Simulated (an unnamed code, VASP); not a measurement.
# Si16O in VASP and in the unnamed code

```xyz
17
Lattice="0.0000 5.4300 5.4300 5.4300 0.0000 5.4300 5.4300 5.4300 0.0000" Properties=species:S:1:pos:R:3 pbc="T T T"
Si   -0.0183    0.0239   -0.0066
Si    1.3750    1.3677    1.3374
Si    2.9571    2.7925    0.2707
Si    4.2463    4.2006    1.6086
Si    2.5413   -0.2476    2.5897
Si    3.8314    1.0905    3.9966
Si    5.2388    2.4141    2.6984
Si    6.9804    4.0897    4.3750
Si    0.0169    2.7054    2.7128
Si    1.3391    4.0778    4.0852
Si    2.7064    5.5079    2.8192
Si    4.0980    6.8610    4.1524
Si    2.6891    2.6381    5.3586
Si    4.0802    3.9714    6.7123
Si    5.4340    5.4378    5.4492
Si    6.7838    6.7689    6.7803
O     6.1088    2.7023    4.0869
```

Alike in both runs: functional PBE; dispersion D3(BJ); k mesh 2 × 2 × 2; occupations fermi-dirac, width 0.05 eV; collinear spin.

The unnamed code relaxed the structure, and its values are those at the end. VASP's run is a single point on that final structure, the one shown.

|  | VASP | unnamed code |
| --- | --- | --- |
| version | VASP 6.6.1 | unnamed code |
| potentials or method | VASP PAW PBE potentials, release 64 (Si, O) | scalar-relativistic, plane waves, PAW |
| plane-wave cutoff (eV) | 520 | 420 |
| valence electrons in the cell | 70 | 70 |

The unnamed code gave:

* rms of the force components (eV/Å): 0.003
* net moment per atom (μB): 0.00

What did VASP give for the same quantities?

rms of the force components (eV/Å): 0.015; net moment per atom (μB): 0.00.

The unnamed code's warnings: seeded moment not kept.

The k mesh is coarse, so the values compare programs but aren't converged.

Cost of the runs:

- unnamed code: 82 s of wall time on 2 threads of an Arm Neoverse V2, started by `dft run input.yaml --threads 2 --pin off --max-ram 5120MiB --backend cpu --events-out ev --progress --plain --runs-dir out`.

Each time is that of a single run on a shared host, so it is rough. The unnamed code's time covers its whole relaxation, of 13 steps. The unnamed code was a development build.
